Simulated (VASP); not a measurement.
# CmPd3 (Pm-3m) in VASP: reference runs

Reference runs on CmPd3: the cell as given.

Program: VASP 6.6.1. These are calculated values, not measurements. Logs are shortened: lines on timing, memory, paths and dates and some standing lists are left out, and cuts for length are marked.

## Step 1: The cell of the first run

Symmetry: Pm-3m, No. 221, cubic system. Conventional cell: a = 4.147 Å, b = 4.147 Å, c = 4.147 Å, α = 90.00°, β = 90.00°, γ = 90.00°. Cm (site symmetry m-3m) has 12 Pd at 2.93 Å within 3.9 Å. Pd (site symmetry 4/mmm) has 4 Cm at 2.93 Å and 8 Pd at 2.93 Å within 3.9 Å.

## Step 2: Single point, PBE, collinear spin

INCAR reads:

```
PREC     = Accurate       # precision mode
ENCUT    = 520            # plane-wave cutoff, eV
EDIFF    = 1E-7           # SCF threshold, eV
ISMEAR   = -1             # smearing method
SIGMA    = 0.05           # smearing width, eV
LREAL    = F              # projectors in reciprocal space
LASPH    = T              # aspherical terms in the spheres
NELM     = 100            # most SCF steps
ALGO     = Normal         # electronic algorithm
ISIF     = 2              # what is computed and relaxed
LWAVE    = F              # write WAVECAR
LCHARG   = F              # write CHGCAR
ISPIN    = 2              # spin polarisation
MAGMOM   = 7 0 0 0        # initial moments
LORBIT   = 11             # projections on sites
LMAXMIX  = 6              # l up to which the mixer works
GGA      = PE             # functional
NBANDS   = 36             # bands
```

KPOINTS reads:

```
regular mesh
0
Gamma
  7 7 7
```

POSCAR reads:

```
CmPd3
1.0
    4.1470000000      0.0000000000      0.0000000000
    0.0000000000      4.1470000000      0.0000000000
    0.0000000000      0.0000000000      4.1470000000
Cm Pd
1 3
Direct
    0.0000000000      0.0000000000      0.0000000000
    0.5000000000      0.5000000000      0.0000000000
    0.5000000000      0.0000000000      0.5000000000
    0.0000000000      0.5000000000      0.5000000000
```

Potentials or basis: VASP PAW PBE potentials, release 64 (Cm, Pd).

Started as:

```
cat potpaw_PBE.64/Cm/POTCAR potpaw_PBE.64/Pd/POTCAR > POTCAR
mpirun -np 1 vasp_std > vasp.out
```

OUTCAR:

```text
PREC = Accurate
   ENCUT = 520
   EDIFF = 1E-7
   ISMEAR = -1
   LREAL = F
   LASPH = T
   NELM = 100
   ISIF = 2
   ISPIN = 2
   LORBIT = 11
   GGA = PE

 ion  position               nearest neighbor table
   1  0.000  0.000  0.000-   2 2.93   3 2.93   4 2.93   3 2.93   4 2.93   2 2.93   4 2.93   4 2.93
                             2 2.93   3 2.93   3 2.93   2 2.93
   2  0.500  0.500  0.000-   1 2.93   3 2.93   4 2.93   3 2.93   4 2.93   1 2.93   3 2.93   3 2.93
                             1 2.93   4 2.93   4 2.93   1 2.93
   3  0.500  0.000  0.500-   1 2.93   2 2.93   4 2.93   1 2.93   2 2.93   2 2.93   4 2.93   2 2.93
                             1 2.93   4 2.93   1 2.93   4 2.93
   4  0.000  0.500  0.500-   1 2.93   2 2.93   3 2.93   1 2.93   2 2.93   1 2.93   3 2.93   1 2.93
                             2 2.93   3 2.93   2 2.93   3 2.93

  LATTYP: Found a simple cubic cell.
 ALAT       =     4.1470000000

  Lattice vectors:

 A1 = (   4.1470000000,   0.0000000000,   0.0000000000)
 A2 = (   0.0000000000,   4.1470000000,   0.0000000000)
 A3 = (   0.0000000000,   0.0000000000,   4.1470000000)

Analysis of symmetry for initial positions (statically):
=====================================================================
 Subroutine PRICEL returns:
 Original cell was already a primitive cell.

 Routine SETGRP: Setting up the symmetry group for a
 simple cubic supercell.

 Subroutine GETGRP returns: Found 48 space group operations
 (whereof 48 operations were pure point group operations)
 out of a pool of 48 trial point group operations.

The static configuration has the point symmetry O_h .

Analysis of symmetry for dynamics (positions and initial velocities):
=====================================================================
 Subroutine PRICEL returns:
 Original cell was already a primitive cell.

 Routine SETGRP: Setting up the symmetry group for a
 simple cubic supercell.

 Subroutine GETGRP returns: Found 48 space group operations
 (whereof 48 operations were pure point group operations)
 out of a pool of 48 trial point group operations.

The dynamic configuration has the point symmetry O_h .

Analysis of structural, dynamic, and magnetic symmetry:
=====================================================================
 Subroutine PRICEL returns:
 Original cell was already a primitive cell.

 Routine SETGRP: Setting up the symmetry group for a
 simple cubic supercell.

 Subroutine GETGRP returns: Found 48 space group operations
 (whereof 48 operations were pure point group operations)
 out of a pool of 48 trial point group operations.

The overall configuration has the point symmetry O_h .

 Subroutine INISYM returns: Found 48 space group operations
 (whereof 48 operations are pure point group operations),
 and found     1 'primitive' translations

----------------------------------------------------------------------------------------

                                     Primitive cell

  volume of cell :      71.3185

  direct lattice vectors                    reciprocal lattice vectors
     4.147000000  0.000000000  0.000000000     0.241138172  0.000000000  0.000000000
     0.000000000  4.147000000  0.000000000     0.000000000  0.241138172  0.000000000
     0.000000000  0.000000000  4.147000000     0.000000000  0.000000000  0.241138172

  length of vectors
     4.147000000  4.147000000  4.147000000     0.241138172  0.241138172  0.241138172

  position of ions in fractional coordinates (direct lattice)
     0.000000000  0.000000000  0.000000000
     0.500000000  0.500000000  0.000000000
     0.500000000  0.000000000  0.500000000
     0.000000000  0.500000000  0.500000000

  ion indices of the primitive-cell ions
   primitive index   ion index
                 1           1
                 2           2
                 3           3
                 4           4

----------------------------------------------------------------------------------------

 KPOINTS: regular mesh

Automatic generation of k-mesh.
 Grid dimensions read from file:
 generate k-points for:    7    7    7

 Generating k-lattice:

  Cartesian coordinates                     Fractional coordinates (reciprocal lattice)
     0.034448310  0.000000000  0.000000000     0.142857143  0.000000000  0.000000000
     0.000000000  0.034448310  0.000000000     0.000000000  0.142857143  0.000000000
     0.000000000  0.000000000  0.034448310     0.000000000  0.000000000  0.142857143

  Length of vectors
     0.034448310  0.034448310  0.034448310

  Shift w.r.t. Gamma in fractional coordinates (k-lattice)
     0.000000000  0.000000000  0.000000000

 Subroutine IBZKPT returns following result:
 ===========================================

 Found     20 irreducible k-points:

 Following reciprocal coordinates:
            Coordinates               Weight
  0.000000  0.000000  0.000000      1.000000
  0.142857  0.000000  0.000000      6.000000
  0.285714  0.000000  0.000000      6.000000
  0.428571  0.000000  0.000000      6.000000
  0.142857  0.142857  0.000000     12.000000
  0.285714  0.142857  0.000000     24.000000
[... 12 lines left out ...]
  0.428571  0.428571  0.285714     24.000000
  0.428571  0.428571  0.428571      8.000000
   k-points           NKPTS =     20   k-points in BZ     NKDIM =     20   number of bands    NBANDS=     36
   number of dos      NEDOS =    301   number of ions     NIONS =      4
   total plane-waves  NPLWV =  32768
   dimension x,y,z NGX =    32 NGY =   32 NGZ =   32
   dimension x,y,z NGXF=    64 NGYF=   64 NGZF=   64
   ions per type =               1   3
   NGX,Y,Z   is equivalent  to a cutoff of  12.83, 12.83, 12.83 a.u.
   NGXF,Y,Z  is equivalent  to a cutoff of  25.66, 25.66, 25.66 a.u.
 SYSTEM =  unknown system
   PREC   = accura    normal or accurate (medium, high low for compatibility)
   ISTART =      0    job   : 0-new  1-cont  2-samecut
   ICHARG =      2    charge: 1-file 2-atom 10-const
   ISPIN  =      2    spin polarized calculation?
   LNONCOLLINEAR =      F non collinear calculations
   LSORBIT =      F    spin-orbit coupling
   LASPH  =      T    aspherical Exc in radial PAW
   ENCUT  =  520.0 eV  38.22 Ry    6.18 a.u.   7.71  7.71  7.71*2*pi/ulx,y,z
   NELM   =    100;   NELMIN=  2; NELMDL= -5     # of ELM steps
   EDIFF  = 0.1E-06   stopping-criterion for ELM
   LREAL  =      F    real-space projection
   EDIFFG = 0.1E-05   stopping-criterion for IOM
   NSW    =      0    number of steps for IOM
   IBRION =     -1    ionic relax: 0-MD 1-quasi-New 2-CG
   NFREE  =      0    steps in history (QN), initial steepest desc. (CG)
   ISIF   =      2    stress and relaxation
   ISYM   =      2    0-nonsym 1-usesym 2-fastsym
   POTIM  = 0.5000    time-step for ionic-motion
   TEBEG  =    0.0;   TEEND  =   0.0 temperature during run
   PSTRESS=    0.0 pullay stress
   NELECT =      48.0000    total number of electrons
   NUPDOWN=      -1.0000    fix difference up-down
   EMIN   =  10.00;   EMAX   =-10.00  energy-range for DOS
   EFERMI =   0.00;   METHOD = LEGACY
   ISMEAR =    -1;   SIGMA  =   0.05  broadening in eV -4-tet -1-fermi 0-gaus
   EFERMI_NEDOS =   21; number of points for ismear=-14 and -15
   IALGO  =     38    algorithm
   IMIX   =      4    mixing-type and parameters
     AMIX     =   0.40;   BMIX     =  1.00
     AMIX_MAG =   1.60;   BMIX_MAG =  1.00
  volume/ion in A,a.u.               =      17.83       120.32
  Fermi-wavevector in a.u.,A,eV,Ry     =   1.434678  2.711149 28.004898  2.058302
  Thomas-Fermi vector in A             =   2.554060
   LORBIT       =     11    0 simple, 1 ext, 2 COOP (PROOUT), +10 PAW based schemes
   GGA     = PE    functional components
   LHFCALC =     F    Hartree Fock is set to
   AEXX    =    0.0000 exact exchange contribution
   IVDW    =     0    specifies the selected vdW correction
   LEPSILON=     F    determine dielectric tensor
   LRPA    =     F    only Hartree local field effects (RPA)
 spin polarized calculation
  energy-cutoff  :      520.00
  volume of cell :       71.32
 maximum number of plane-waves:      1935
 NGX is ok and might be reduce to    32
   NGX = 15   NGY = 15   NGZ = 15

 number of electron      48.0000022 magnetization      -0.0976276

 number of electron      48.0000022 magnetization       1.1642638

 Free energy of the ion-electron system (eV)
  ---------------------------------------------------
  ext. energy  EPLUGINS =         0.00000000
  ---------------------------------------------------
  free energy    TOTEN  =       -32.28047221 eV

  energy without entropy =      -32.15420519  energy(sigma->0) =      -32.21733870

 E-fermi :   9.9893     XC(G=0): -12.5897

 val. band max:        9.9891525298   @ k =   0.4286   0.4286   0.0000
 cond. band min:       9.9900246896   @ k =   0.1429   0.1429   0.0000
 fundamental gap:      0.0008721598
 Fermi energy:         9.9892537639

 spin component 1

 k-point     1 :       0.0000    0.0000    0.0000
  band No.  band energies     occupation
      1     -39.7041      1.00000
      2      -9.9219      1.00000
      3      -9.9218      1.00000
      4      -9.9218      1.00000
      5       3.5124      1.00000
      6       5.1474      1.00000
[... 28 lines left out ...]
     35      17.0087      0.00000
     36      20.7475      0.00000

 k-point     2 :       0.1429    0.0000    0.0000
  band No.  band energies     occupation
      1     -39.7035      1.00000
      2      -9.9706      1.00000
      3      -9.9264      1.00000
      4      -9.9263      1.00000
      5       3.7919      1.00000
      6       5.2983      1.00000
[... 28 lines left out ...]
     35      17.1278      0.00000
     36      19.8194      0.00000
[... 661 lines left out ...]
     35      17.3842      0.00000
     36      20.3613      0.00000

 k-point    20 :       0.4286    0.4286    0.4286
  band No.  band energies     occupation
      1     -39.6977      1.00000
      2     -10.0665      1.00000
      3     -10.0561      1.00000
      4     -10.0560      1.00000
      5       5.4189      1.00000
      6       5.4905      1.00000
[... 28 lines left out ...]
     35      17.0145      0.00000
     36      19.2038      0.00000
 Fermi energy:         9.9892537639

 spin component 2

 k-point     1 :       0.0000    0.0000    0.0000
  band No.  band energies     occupation
      1     -39.1585      1.00000
      2      -9.5304      1.00000
      3      -9.5303      1.00000
      4      -9.5303      1.00000
      5       3.5623      1.00000
      6       5.1803      1.00000
[... 28 lines left out ...]
     35      17.1731      0.00000
     36      20.8204      0.00000

 k-point     2 :       0.1429    0.0000    0.0000
  band No.  band energies     occupation
      1     -39.1577      1.00000
      2      -9.5817      1.00000
      3      -9.5351      1.00000
      4      -9.5350      1.00000
      5       3.8432      1.00000
      6       5.3327      1.00000
[... 28 lines left out ...]
     35      17.2839      0.00000
     36      19.9954      0.00000
[... 661 lines left out ...]
     35      17.5538      0.00000
     36      20.4979      0.00000

 k-point    20 :       0.4286    0.4286    0.4286
  band No.  band energies     occupation
      1     -39.1516      1.00000
      2      -9.6822      1.00000
      3      -9.6713      1.00000
      4      -9.6712      1.00000
      5       5.4439      1.00000
      6       5.5138      1.00000
[... 28 lines left out ...]
     35      17.2119      0.00000
     36      19.3388      0.00000

------------------------ aborting loop because EDIFF is reached ----------------------------------------

  FORCE on cell =-STRESS in cart. coord.  units (eV):
  Direction    XX          YY          ZZ          XY          YZ          ZX
  --------------------------------------------------------------------------------------
  -------------------------------------------------------------------------------------
  Total       -0.7649628     -0.7649628     -0.7649628     -0.0000000     -0.0000000     -0.0000000
  in kB      -17.1849708    -17.1849708    -17.1849708     -0.0000000     -0.0000000     -0.0000000
  external PRESSURE =     -17.1849708 kB  Pullay stress =       0.0000000 kB

 VOLUME and BASIS-vectors are now :
 -----------------------------------------------------------------------------
  energy-cutoff  :      520.00
  volume of cell :       71.32
      direct lattice vectors                 reciprocal lattice vectors
     4.147000000  0.000000000  0.000000000     0.241138172  0.000000000  0.000000000
     0.000000000  4.147000000  0.000000000     0.000000000  0.241138172  0.000000000
     0.000000000  0.000000000  4.147000000     0.000000000  0.000000000  0.241138172

 POSITION                                       TOTAL-FORCE (eV/Angst)
 -----------------------------------------------------------------------------------
      0.00000      0.00000      0.00000         0.000000      0.000000      0.000000
      2.07350      2.07350      0.00000         0.000000      0.000000      0.000000
      2.07350      0.00000      2.07350         0.000000      0.000000      0.000000
      0.00000      2.07350      2.07350         0.000000      0.000000      0.000000
 -----------------------------------------------------------------------------------
    total drift:                                0.000000     -0.000000     -0.000000

  FREE ENERGIE OF THE ION-ELECTRON SYSTEM (eV)
  ---------------------------------------------------
  free  energy   TOTEN  =       -32.2804722112 eV

  energy  without entropy=      -32.1542051920  energy(sigma->0) =      -32.21733870

 total charge

# of ion       s       p       d       f       tot
--------------------------------------------------
    1        2.226   6.254   0.810   7.121  16.411
    2        0.488   0.378   8.553   0.000   9.419
    3        0.488   0.378   8.553   0.000   9.419
    4        0.488   0.378   8.553   0.000   9.419
--------------------------------------------------
tot          3.691   7.387  26.469   7.121  44.668

 magnetization (x)

# of ion       s       p       d       f       tot
--------------------------------------------------
    1        0.005  -0.010   0.025   0.983   1.002
    2        0.003   0.011   0.028   0.000   0.042
    3        0.003   0.011   0.028   0.000   0.042
    4        0.003   0.011   0.028   0.000   0.042
--------------------------------------------------
tot          0.013   0.022   0.109   0.983   1.126
```

It took 3.1 min on 1 thread of Intel Xeon Platinum 8488C (Sapphire Rapids), shared host; peak memory 0.27 GiB.

What came out:

```yaml
Free_energy: -32.2805 eV
Pressure: -1.7 GPa
Net_moment: 1.16 μB per cell
Site_moments: Cm +1.00; Pd +0.04 μB
Valence_electrons_inside_the_program's_atomic_spheres: Cm 16.41; Pd 9.42
```

Caveat: the magnetic or orbital state may not be the lowest; spin-orbit coupling is left out, which moves the levels of the heavy elements.
